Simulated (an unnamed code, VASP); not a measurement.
**Be2TeS2 in VASP and in the unnamed code**

The input INCAR:

```
SYSTEM = Be2TeS2
  PREC = Accurate
  ENCUT = 600
  EDIFF = 1E-6
  ISMEAR = 0
  SIGMA = 0.1
  LREAL = .False.
  LASPH = .True.
  NELM = 100
  ALGO = Normal
  ISIF = 3
  LWAVE = .False.
  LCHARG = .False.
  GGA = PE
  IVDW = 12
  IBRION = 2
  NSW = 90
  EDIFFG = -0.04
```

File KPOINTS:

```
regular mesh
0
Gamma
  6 6 2
  0 0 0
```

File POSCAR:

```
Be2TeS2
1.0
    3.0826330800      0.0000000000      0.0000000000
    0.0000000000      3.0826330800      0.0000000000
    0.0000000000      0.0000000000      9.8190363200
Be Te S
2 1 2
Direct
    0.0000000000      0.0000000000      0.0000000000
    0.5000000000      0.5000000000      0.0000000000
    0.5000000000      0.5000000000      0.5000000000
    0.5000000000      0.0000000000      0.8796197400
    0.0000000000      0.5000000000      0.1203802600
```

Input for the unnamed code:

```yaml
crystal:
  lattice:
    - [3.08263308, 0.0, 0.0]
    - [0.0, 3.08263308, 0.0]
    - [0.0, 0.0, 9.81903632]
  atoms:
    - { symbol: Be, position: [0.0, 0.0, 0.0] }
    - { symbol: Be, position: [0.5, 0.5, 0.0] }
    - { symbol: Te, position: [0.5, 0.5, 0.5] }
    - { symbol: S, position: [0.5, 0.0, 0.87961974] }
    - { symbol: S, position: [0.0, 0.5, 0.12038026] }
basis:
  ecutwfc: 420
kpoints:
  mp_grid: { grid: [6, 6, 2] }
hamiltonian:
  xc: pbe
  dispersion: d3bj
scf:
  occupations: { method: gaussian, width: 0.1 }
  lower_state_search: "off"
output:
  forces: true
  stress: true
  eigenvalues: true
relax:
  adjacent_minimum: "off"
  f_tol: 0.04
  max_steps: 70
  cell: { stress_tol: 0.4 }
```

Alike in both runs: task relaxation of cell and atoms; functional PBE; dispersion D3(BJ); k mesh 6 × 6 × 2; occupations gaussian, width 0.1 eV; no spin polarisation.

|  | VASP | unnamed code |
| --- | --- | --- |
| version | VASP 6.6.1 | unnamed code |
| potentials or method | VASP PAW PBE potentials, release 64 (Be, Te, S), cutoff 600 eV | scalar-relativistic, plane waves, PAW |
| valence electrons in the cell | 22 | 32 |

|  | VASP | unnamed code | unnamed code less VASP |
| --- | --- | --- | --- |
| gap on the k mesh at the Fermi level, each at its own relaxed structure (eV) | none | none | - |
| relaxed volume (Å³/atom) | 21.66 | 21.23 | -0.430 |
| relaxed length of the cell vector where the two differ most in proportion (Å) | 10.014 | 9.834 | -0.1806 |

A gap of «none» marks a metal or a gap that the smearing closes. VASP's potentials hold 22 valence electrons a cell and the unnamed code's 32, so a difference there can come from the potentials and not from the codes.

Neither program's run includes spin-orbit coupling. Noted on VASP's run: the volume moved by over 15 %.

Run times:

- unnamed code: 21 s of wall time on 1 thread of an Arm Neoverse V2, started by `dft run input.yaml --threads 1 --pin off --max-ram 2048MiB --backend cpu --events-out ev --progress --plain --runs-dir out`.

Each run was timed once on a host shared with other jobs, which can slow it. The unnamed code's time covers its whole relaxation, of 5 steps. The unnamed code was a development build.
